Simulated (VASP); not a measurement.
Input of a VASP 6.6.1 run:

INCAR

```
SYSTEM = CoPtO2
  PREC = Accurate
  ENCUT = 520
  EDIFF = 1E-7
  ISMEAR = 0
  SIGMA = 0.15
  LREAL = .False.
  LASPH = .True.
  NELM = 60
  ALGO = Normal
  ISIF = 2
  LWAVE = .False.
  LCHARG = .False.
  GGA = PS
  NBANDS = 24
```

The input KPOINTS:

```
Automatic mesh
0
Gamma
  18 18 18
  0 0 0
```

File POSCAR:

```
CoPtO2
1.0
    1.4472443081      0.8355668909      5.8103900715
   -1.4472443081      0.8355668909      5.8103900715
    0.0000000000     -1.6711337818      5.8103900715
Co Pt O
1 1 2
Direct
    0.5000000000      0.5000000000      0.5000000000
    0.0000000000      0.0000000000      0.0000000000
    0.8877632707      0.8877632707      0.8877632707
    0.1122367293      0.1122367293      0.1122367293
```

Potentials or basis: VASP PAW PBE potentials, release 64 (Co, Pt, O).

Command:

```sh
$ cat potpaw_PBE.64/Co/POTCAR potpaw_PBE.64/Pt/POTCAR potpaw_PBE.64/O/POTCAR > POTCAR
$ mpirun -np 1 vasp_std > vasp.out
```

(1) Estimate the band gap on the k mesh.

(2) What does it give for the pressure?

(3) Predict the largest force.

Answers

(1) zero (an odd number of electrons rules out a gap without spin polarisation).

(2) -7.6 GPa.

(3) 0.719 eV/Å.

Caveat: the cell differs from its parent crystal (strain +0.030 along x and y, -0.015 along z); the stress differs along the axes, from -13 to 4 GPa; the PAW data sets were made with another functional, which shifts forces and pressure a little; spin-orbit coupling is left out, which moves the levels of the heavy elements; an odd number of electrons without spin polarisation forces a metal; a magnetic or distorted state may lie lower; the run has no spin polarisation; semilocal functionals often make such compounds metallic where correlation or magnetic order opens a gap, which also shifts bond lengths.

Timing: the PBEsol single point behind this (4 atoms in its input) took 42 min (wall time) on one MPI rank of Intel Xeon Platinum 8488C (Sapphire Rapids). The host was shared with other jobs, which can slow a run.
